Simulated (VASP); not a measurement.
# Al3Zn8Ga13O32 in VASP: further runs

The runs below take Al3Zn8Ga13O32 through single point, relaxation of volume and atoms at fixed shape, with PBEsol.

Program: VASP 6.6.1. These are calculated values, not measurements. Logs are shortened: lines on timing, memory, paths and dates and some standing lists are left out, and cuts for length are marked.

### 1 The cell of the first run

The typed cell holds 56 atoms: a = 8.294 Å, b = 8.294 Å, c = 8.294 Å, α = 90.00°, β = 90.00°, γ = 90.00°.

### 2 Single point, PBEsol

The input, INCAR:

```
SYSTEM = Al3Zn8Ga13O32
ALGO = Normal ; EDIFF = 1E-6
ENCUT = 700 ; GGA = PS
GGA_COMPAT = .False. ; ISIF = 2
ISMEAR = -1 ; ISYM = -1
LASPH = .True. ; LCHARG = .False.
LREAL = Auto ; LWAVE = .False.
NBANDS = 267 ; NELM = 120
PREC = Accurate ; SIGMA = 0.05
```

The input, KPOINTS:

```
explicit points
1
Reciprocal
  0.25000000   0.25000000   0.25000000 1
```

The input, POSCAR:

```
Al3Zn8Ga13O32
1.0
    8.2941720806      0.0000000000      0.0000000000
    0.0000000000      8.2941720806      0.0000000000
    0.0000000000      0.0000000000      8.2941720806
Zn Ga O Al
8 13 32 3
Direct
    0.8757290000      0.3755240000      0.3760260000
    0.3738340000      0.8736070000      0.3762680000
    0.3738240000      0.3757750000      0.8741060000
    0.1238070000      0.1257500000      0.1262510000
    0.8759770000      0.8736260000      0.8741150000
    0.6259570000      0.6235910000      0.1262440000
    0.6259650000      0.1257590000      0.6240880000
    0.1240480000      0.6238510000      0.6243300000
    0.4998830000      0.9997000000      0.0001680000
    0.7514260000      0.2512090000      0.0012920000
    0.7514010000      0.0007900000      0.2516940000
    0.2483810000      0.7481550000      0.9990760000
    0.2498990000      0.2496770000      0.5001840000
    0.2498840000      0.4996820000      0.2501860000
    0.5009940000      0.2512100000      0.2517020000
    0.7498970000      0.7496900000      0.5001810000
    0.2483700000      0.9985760000      0.7486520000
    0.7498940000      0.4996850000      0.7501820000
    0.9998870000      0.7496940000      0.2501650000
    0.9998960000      0.2496820000      0.7501830000
    0.4987870000      0.7481630000      0.7486570000
    0.5114790000      0.0112800000      0.2405710000
    0.7391930000      0.2389950000      0.2394870000
    0.5114850000      0.2400870000      0.0117720000
    0.7402900000      0.0112820000      0.0117720000
    0.0096890000      0.5094820000      0.2334560000
    0.2380360000      0.7378240000      0.2378960000
    0.0088260000      0.7318650000      0.0097770000
    0.2320710000      0.5086100000      0.0097830000
    0.0088190000      0.0092880000      0.7323520000
    0.2380390000      0.2374020000      0.7383220000
    0.0096870000      0.2329620000      0.5099750000
    0.2320700000      0.0092880000      0.5091040000
    0.2621700000      0.2615410000      0.2620410000
    0.4902820000      0.4907630000      0.2680050000
    0.4902900000      0.2675090000      0.4912530000
    0.2666180000      0.4898900000      0.4903900000
    0.5094950000      0.5086090000      0.7323560000
    0.7376130000      0.7378250000      0.7383240000
    0.5095020000      0.7318690000      0.5091090000
    0.7331720000      0.5094800000      0.5099790000
    0.7617510000      0.7619660000      0.2620340000
    0.9909610000      0.9900840000      0.2680000000
    0.9901000000      0.7664100000      0.4903770000
    0.7677100000      0.9900820000      0.4912510000
    0.7617520000      0.2615380000      0.7624680000
    0.9901020000      0.4898860000      0.7668960000
    0.9909730000      0.2675120000      0.9905770000
    0.7677200000      0.4907580000      0.9905760000
    0.2605840000      0.7603820000      0.7608690000
    0.4883010000      0.9880930000      0.7597790000
    0.4883020000      0.7592930000      0.9885810000
    0.2594960000      0.9880910000      0.9885840000
    0.9998980000      0.4996860000      0.0001750000
    0.9998900000      0.9996890000      0.5001710000
    0.4998940000      0.4996900000      0.5001820000
```

Potentials or basis: VASP PAW PBE potentials, release 64 (Zn, Ga_d, O, Al).

Command:

```bash
$ cat potpaw_PBE.64/Zn/POTCAR potpaw_PBE.64/Ga_d/POTCAR potpaw_PBE.64/O/POTCAR potpaw_PBE.64/Al/POTCAR > POTCAR
$ mpirun -np 1 vasp_std > vasp.out
```

OUTCAR:

```text
SYSTEM = Al3Zn8Ga13O32
   EDIFF = 1E-6
   ENCUT = 700
   GGA = PS
   ISIF = 2
   ISMEAR = -1
   ISYM = -1
   LASPH = .True.
   LREAL = Auto
   NELM = 120
   PREC = Accurate

 ion  position               nearest neighbor table
   1  0.876  0.376  0.376-  23 1.96  41 1.97  32 1.97  26 1.97
   2  0.374  0.874  0.376-  27 1.96  40 1.97  33 1.97  22 1.97
   3  0.374  0.376  0.874-  31 1.96  38 1.97  29 1.97  24 1.97
   4  0.124  0.126  0.126-  34 1.96  43 1.97  48 1.97  53 1.97
   5  0.876  0.874  0.874-  39 1.96  30 1.97  28 1.97  25 1.97
   6  0.626  0.624  0.126-  42 1.96  49 1.97  35 1.97  52 1.97
   7  0.626  0.126  0.624-  46 1.96  45 1.97  36 1.97  51 1.97
   8  0.124  0.624  0.624-  50 1.96  44 1.97  37 1.97  47 1.97
   9  0.500  1.000  0.000-  53 2.00  24 2.00  51 2.00  22 2.00  52 2.00  25 2.00
  10  0.751  0.251  0.001-  23 1.98  46 1.98  48 1.99  49 1.99  25 1.99  24 1.99  54 2.91
  11  0.751  0.001  0.252-  23 1.98  42 1.98  45 1.99  43 1.99  25 1.99  22 1.99  55 2.91
  12  0.248  0.748  0.999-  50 1.98  27 1.98  29 1.99  28 1.99  52 1.99  53 1.99  54 2.91
  13  0.250  0.250  0.500-  31 1.98  34 1.98  32 2.00  37 2.00  33 2.00  36 2.00  55 2.93  56 2.93

  14  0.250  0.500  0.250-  34 1.98  27 1.98  26 2.00  37 2.00  35 2.00  29 2.00  54 2.93  56 2.93

  15  0.501  0.251  0.252-  23 1.98  34 1.98  36 1.99  35 1.99  24 1.99  22 1.99  56 2.91
  16  0.750  0.750  0.500-  39 1.98  42 1.98  44 2.00  41 2.00  45 2.00  40 2.00  55 2.93  56 2.93

  17  0.248  0.999  0.749-  50 1.98  31 1.98  33 1.99  30 1.99  51 1.99  53 1.99  55 2.91
  18  0.750  0.500  0.750-  39 1.98  46 1.98  41 2.00  47 2.00  49 2.00  38 2.00  54 2.93  56 2.93

  19  1.000  0.750  0.250-  42 1.98  27 1.98  44 2.00  26 2.00  28 2.00  43 2.00  54 2.93  55 2.93

  20  1.000  0.250  0.750-  31 1.98  46 1.98  47 2.00  32 2.00  48 2.00  30 2.00  54 2.93  55 2.93

  21  0.499  0.748  0.749-  50 1.98  39 1.98  40 1.99  38 1.99  52 1.99  51 1.99  56 2.91
  22  0.511  0.011  0.241-   2 1.97  11 1.99  15 1.99   9 2.00
  23  0.739  0.239  0.239-   1 1.96  10 1.98  15 1.98  11 1.98
  24  0.511  0.240  0.012-   3 1.97  15 1.99  10 1.99   9 2.00
  25  0.740  0.011  0.012-   5 1.97  11 1.99  10 1.99   9 2.00
  26  0.010  0.509  0.233-  54 1.94   1 1.97  14 2.00  19 2.00
  27  0.238  0.738  0.238-   2 1.96  14 1.98  19 1.98  12 1.98
[... 24 lines left out ...]
  52  0.488  0.759  0.989-   6 1.97  12 1.99  21 1.99   9 2.00
  53  0.259  0.988  0.989-   4 1.97  17 1.99  12 1.99   9 2.00
  54  1.000  0.500  0.000-  29 1.93  48 1.93  49 1.93  28 1.93  47 1.94  26 1.94  10 2.91  12 2.91
                            20 2.93  18 2.93  14 2.93  19 2.93
  55  1.000  1.000  0.500-  43 1.93  45 1.93  33 1.93  30 1.93  32 1.94  44 1.94  17 2.91  11 2.91
                            16 2.93  13 2.93  19 2.93  20 2.93
  56  0.500  0.500  0.500-  38 1.93  35 1.93  40 1.93  36 1.93  37 1.94  41 1.94  21 2.91  15 2.91
                            18 2.93  16 2.93  14 2.93  13 2.93

IMPORTANT INFORMATION: All symmetrisations will be switched off!
NOSYMM: (Re-)initialisation of all symmetry stuff for point group C_1.

----------------------------------------------------------------------------------------

                                     Primitive cell

  volume of cell :     570.5834

  direct lattice vectors                    reciprocal lattice vectors
     8.294172081  0.000000000  0.000000000     0.120566585  0.000000000  0.000000000
     0.000000000  8.294172081  0.000000000     0.000000000  0.120566585  0.000000000
     0.000000000  0.000000000  8.294172081     0.000000000  0.000000000  0.120566585

  length of vectors
     8.294172081  8.294172081  8.294172081     0.120566585  0.120566585  0.120566585

  position of ions in fractional coordinates (direct lattice)
     0.875729000  0.375524000  0.376026000
     0.373834000  0.873607000  0.376268000
     0.373824000  0.375775000  0.874106000
     0.123807000  0.125750000  0.126251000
     0.875977000  0.873626000  0.874115000
     0.625957000  0.623591000  0.126244000
[... 48 lines left out ...]
     0.999890000  0.999689000  0.500171000
     0.499894000  0.499690000  0.500182000

  ion indices of the primitive-cell ions
   primitive index   ion index
                 1           1
                 2           2
                 3           3
                 4           4
                 5           5
                 6           6
[... 48 lines left out ...]
                55          55
                56          56

----------------------------------------------------------------------------------------

 KPOINTS: explicit points

Read explicit list of k-points.

 Found      1 k-points:

 Following reciprocal coordinates:
            Coordinates               Weight
  0.250000  0.250000  0.250000      1.000000
   k-points           NKPTS =      1   k-points in BZ     NKDIM =      1   number of bands    NBANDS=    267
   number of dos      NEDOS =    301   number of ions     NIONS =     56
   total plane-waves  NPLWV = 373248
   dimension x,y,z NGX =    72 NGY =   72 NGZ =   72
   dimension x,y,z NGXF=   144 NGYF=  144 NGZF=  144
   ions per type =               8  13  32   3
   NGX,Y,Z   is equivalent  to a cutoff of  14.43, 14.43, 14.43 a.u.
   NGXF,Y,Z  is equivalent  to a cutoff of  28.86, 28.86, 28.86 a.u.
 SYSTEM =  Al3Zn8Ga13O32
   PREC   = accura    normal or accurate (medium, high low for compatibility)
   ISTART =      0    job   : 0-new  1-cont  2-samecut
   ICHARG =      2    charge: 1-file 2-atom 10-const
   ISPIN  =      1    spin polarized calculation?
   LNONCOLLINEAR =      F non collinear calculations
   LSORBIT =      F    spin-orbit coupling
   LASPH  =      T    aspherical Exc in radial PAW
   ENCUT  =  700.0 eV  51.45 Ry    7.17 a.u.  17.89 17.89 17.89*2*pi/ulx,y,z
   NELM   =    120;   NELMIN=  2; NELMDL= -5     # of ELM steps
   EDIFF  = 0.1E-05   stopping-criterion for ELM
   LREAL  =      T    real-space projection
   EDIFFG = 0.1E-04   stopping-criterion for IOM
   NSW    =      0    number of steps for IOM
   IBRION =     -1    ionic relax: 0-MD 1-quasi-New 2-CG
   NFREE  =      0    steps in history (QN), initial steepest desc. (CG)
   ISIF   =      2    stress and relaxation
   ISYM   =     -1    0-nonsym 1-usesym 2-fastsym
   POTIM  = 0.5000    time-step for ionic-motion
   TEBEG  =    0.0;   TEEND  =   0.0 temperature during run
   PSTRESS=    0.0 pullay stress
   NELECT =     466.0000    total number of electrons
   NUPDOWN=      -1.0000    fix difference up-down
   EMIN   =  10.00;   EMAX   =-10.00  energy-range for DOS
   EFERMI =   0.00;   METHOD = LEGACY
   ISMEAR =    -1;   SIGMA  =   0.05  broadening in eV -4-tet -1-fermi 0-gaus
   EFERMI_NEDOS =   21; number of points for ismear=-14 and -15
   IALGO  =     38    algorithm
   IMIX   =      4    mixing-type and parameters
     AMIX     =   0.40;   BMIX     =  1.00
     AMIX_MAG =   1.60;   BMIX_MAG =  1.00
  volume/ion in A,a.u.               =      10.19        68.76
  Fermi-wavevector in a.u.,A,eV,Ry     =   1.530255  2.891762 31.860489  2.341680
  Thomas-Fermi vector in A             =   2.637763
   LORBIT       =      0    0 simple, 1 ext, 2 COOP (PROOUT), +10 PAW based schemes
   GGA     = PS    functional components
   LHFCALC =     F    Hartree Fock is set to
   AEXX    =    0.0000 exact exchange contribution
   IVDW    =     0    specifies the selected vdW correction
   LEPSILON=     F    determine dielectric tensor
   LRPA    =     F    only Hartree local field effects (RPA)
 non-spin polarized calculation
  energy-cutoff  :      700.00
  volume of cell :      570.58
 maximum number of plane-waves:     23976
 NGX is ok and might be reduce to    72

 number of electron     465.9999972 magnetization

 Free energy of the ion-electron system (eV)
  ---------------------------------------------------
  ext. energy  EPLUGINS =         0.00000000
  ---------------------------------------------------
  free energy    TOTEN  =      -347.52017669 eV

  energy without entropy =     -347.52017669  energy(sigma->0) =     -347.52017669

 E-fermi :   4.5062     XC(G=0): -11.9331

 val. band max:        3.1734106851   @ k =   0.2500   0.2500   0.2500
 cond. band min:       7.0915444083   @ k =   0.2500   0.2500   0.2500
 fundamental gap:      3.9181337232
 Fermi energy:         4.5061666788

 k-point     1 :       0.2500    0.2500    0.2500
  band No.  band energies     occupation
      1     -15.3765      2.00000
      2     -15.0179      2.00000
      3     -15.0166      2.00000
      4     -15.0166      2.00000
      5     -14.5227      2.00000
      6     -14.5226      2.00000
[... 237 lines left out ...]
    244      10.0399      0.00000
    245      10.0978      0.00000
 [bands above 245 left out]

------------------------ aborting loop because EDIFF is reached ----------------------------------------

  FORCE on cell =-STRESS in cart. coord.  units (eV):
  Direction    XX          YY          ZZ          XY          YZ          ZX
  --------------------------------------------------------------------------------------
  -------------------------------------------------------------------------------------
  Total        1.9179216      1.8554476      1.9025711     -2.4937944     -2.4333678     -2.4595695
  in kB        5.3854540      5.2100293      5.3423501     -7.0024837     -6.8328079     -6.9063813
  external PRESSURE =       5.3126111 kB  Pullay stress =       0.0000000 kB

 VOLUME and BASIS-vectors are now :
 -----------------------------------------------------------------------------
  energy-cutoff  :      700.00
  volume of cell :      570.58
      direct lattice vectors                 reciprocal lattice vectors
     8.294172081  0.000000000  0.000000000     0.120566585  0.000000000  0.000000000
     0.000000000  8.294172081  0.000000000     0.000000000  0.120566585  0.000000000
     0.000000000  0.000000000  8.294172081     0.000000000  0.000000000  0.120566585

 POSITION                                       TOTAL-FORCE (eV/Angst)
 -----------------------------------------------------------------------------------
      7.26345      3.11466      3.11882         0.003080      0.003777      0.000194
      3.10064      7.24585      3.12083         0.000161     -0.000168      0.001850
      3.10056      3.11674      7.24999         0.000395      0.001948      0.000194
      1.02688      1.04299      1.04715        -0.002960      0.000010      0.000934
      7.26550      7.24600      7.25006         0.002861     -0.001435     -0.001186
      5.19180      5.17217      1.04709         0.000230     -0.001760      0.000790
[... 48 lines left out ...]
      8.29326      8.29159      4.14850        -0.000422      0.000173      0.001545
      4.14621      4.14451      4.14860        -0.000713     -0.000138      0.000858
 -----------------------------------------------------------------------------------
    total drift:                               -0.013216     -0.050324      0.023112

  FREE ENERGIE OF THE ION-ELECTRON SYSTEM (eV)
  ---------------------------------------------------
  free  energy   TOTEN  =      -347.5201766944 eV

  energy  without entropy=     -347.5201766944  energy(sigma->0) =     -347.52017669
```

Run time: 15 min. Hardware: 1 thread of Intel Xeon Platinum 8259CL at 2.50GHz (Skylake/Cascade Lake), shared host; peak memory 0.85 GiB.

Results:

| Quantity | Value |
| --- | --- |
| Free energy | -347.5202 eV |
| Pressure | 0.5 GPa |
| Largest force | 0.039 eV/Å |
| Band gap on the k mesh | 3.92 eV |

Forces in eV/Å, atoms in the order of the input:
```
Zn   0.003  0.004  0.000
Zn   0.000  0.000  0.002
Zn   0.000  0.002  0.000
Zn  -0.003  0.000  0.001
Zn   0.003 -0.001 -0.001
Zn   0.000 -0.002  0.001
Zn  -0.001  0.000 -0.001
Zn  -0.003 -0.002 -0.003
Ga  -0.001 -0.005  0.002
Ga  -0.004  0.000 -0.003
Ga  -0.004 -0.002 -0.001
Ga   0.005  0.004  0.001
Ga   0.000 -0.007  0.003
Ga   0.000 -0.005  0.001
Ga  -0.002 -0.001 -0.003
Ga  -0.003 -0.003  0.002
Ga   0.006  0.004  0.002
Ga  -0.003 -0.005  0.003
Ga  -0.001 -0.004  0.000
Ga  -0.001 -0.007  0.003
Ga   0.004  0.005  0.002
O    0.005  0.006 -0.004
O   -0.003 -0.004 -0.003
O    0.003 -0.001  0.004
O   -0.003  0.004  0.004
O    0.001  0.002 -0.037
O   -0.006 -0.006 -0.007
O    0.001 -0.036  0.002
O   -0.037  0.002  0.003
O    0.001  0.003 -0.037
O   -0.008 -0.007 -0.007
O    0.000 -0.037 -0.001
O   -0.037  0.004  0.000
O    0.008  0.007  0.007
O   -0.002  0.000  0.037
O   -0.002  0.039 -0.002
O    0.037 -0.001 -0.002
O    0.004  0.002 -0.038
O   -0.007 -0.006 -0.007
O    0.003 -0.037  0.001
O   -0.038  0.002  0.000
O    0.006  0.008  0.006
O   -0.001 -0.001  0.036
O   -0.002  0.037 -0.002
O    0.038 -0.002 -0.002
O    0.007  0.007  0.007
O    0.000  0.001  0.037
O    0.000  0.038 -0.003
O    0.038  0.000 -0.003
O    0.005  0.004  0.003
O   -0.003 -0.003  0.002
O   -0.004  0.004 -0.004
O    0.003 -0.003 -0.003
Al   0.000  0.001  0.001
Al   0.000  0.000  0.002
Al  -0.001  0.000  0.001
```

Caveat: the PAW data sets were made with another functional, which shifts forces and pressure a little; a shifted mesh leaves out Γ, where band edges can lie.

(Part 1 of 2 ends here.)
